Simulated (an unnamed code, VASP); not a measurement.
# Mg2Si3N: VASP beside the unnamed code

File INCAR:

```
PREC = Accurate
ENCUT = 600
EDIFF = 1E-7
ISMEAR = 0
SIGMA = 0.1
LREAL = F
LASPH = T
NELM = 80
ALGO = Normal
ISIF = 3
LWAVE = F
LCHARG = F
GGA = PE
IBRION = 2
NSW = 90
EDIFFG = -0.04
```

Contents of KPOINTS:

```
Automatic mesh
0
Gamma
  4 4 4
```

POSCAR

```
Mg2Si3N
1.0
    2.4548696900     -4.4180069900      0.0000000000
    2.4548696900      4.4180069900      0.0000000000
    0.0000000000      0.0000000000      4.0517806500
Mg Si N
2 3 1
Direct
    0.5000000000      0.0000000000      0.5000000000
    0.0000000000      0.5000000000      0.5000000000
    0.6779564000      0.3220436000      0.0000000000
    0.3220436000      0.6779564000      0.0000000000
    0.5000000000      0.5000000000      0.5000000000
    0.0000000000      0.0000000000      0.0000000000
```

Input for the unnamed code:

```yaml
crystal:
  lattice:
    - [2.45486969, -4.41800699, 0.0]
    - [2.45486969, 4.41800699, 0.0]
    - [0.0, 0.0, 4.05178065]
  atoms:
    - { symbol: Mg, position: [0.5, 0.0, 0.5] }
    - { symbol: Mg, position: [0.0, 0.5, 0.5] }
    - { symbol: Si, position: [0.6779564, 0.3220436, 0.0] }
    - { symbol: Si, position: [0.3220436, 0.6779564, 0.0] }
    - { symbol: Si, position: [0.5, 0.5, 0.5] }
    - { symbol: "N", position: [0.0, 0.0, 0.0] }
basis:
  ecutwfc: 420
kpoints:
  mp_grid: { grid: [4, 4, 4] }
hamiltonian:
  xc: pbe
scf:
  occupations: { method: gaussian, width: 0.1 }
  lower_state_search: "off"
output:
  forces: true
  stress: true
  eigenvalues: true
relax:
  adjacent_minimum: "off"
  f_tol: 0.04
  max_steps: 70
  cell: { stress_tol: 0.4 }
```

Change from the starting cell: species swapped into the LaAl2Ag3 type (Cmmm, No. 65).

Alike in both runs: task relaxation of cell and atoms; functional PBE; k mesh 4 × 4 × 4; occupations gaussian, width 0.1 eV; no spin polarisation.

|  | VASP | unnamed code |
| --- | --- | --- |
| version | VASP 6.6.1 | unnamed code |
| potentials or method | VASP PAW PBE potentials, release 64 (Mg, Si, N), cutoff 600 eV | scalar-relativistic, plane waves, PAW |
| valence electrons in the cell | 21 | 37 |

|  | VASP | unnamed code | unnamed code less VASP |
| --- | --- | --- | --- |
| gap on the k mesh at the Fermi level, each at its own relaxed structure (eV) | none | none | - |
| relaxed volume (Å³/atom) | 17.72 | 18.77 | +1.046 |
| relaxed cell length with the largest relative difference (Å) | 5.218 | 5.703 | +0.4847 |

A gap of «none» marks a metal or a gap that the smearing closes. One of these differences is far larger than is usual between the two programs; its cause wasn't traced. VASP's potentials hold 21 valence electrons a cell and the unnamed code's 37, so a difference there can come from the potentials and not from the codes.

The k mesh is coarse, so the values compare programs but aren't converged. Noted on VASP's run: the volume moved by over 15 %.

Run times:

- unnamed code: 253 s of wall time on 1 thread of an AMD EPYC (Zen 3), started by `dft run input.yaml --threads 1 --pin off --max-ram 2560MiB --backend cpu --events-out ev --progress --plain --runs-dir out`.

Each time is that of a single run on a shared host, so it is rough. The unnamed code's time covers its whole relaxation, of 38 steps. The unnamed code was a development build. These times show the scale of the cost.
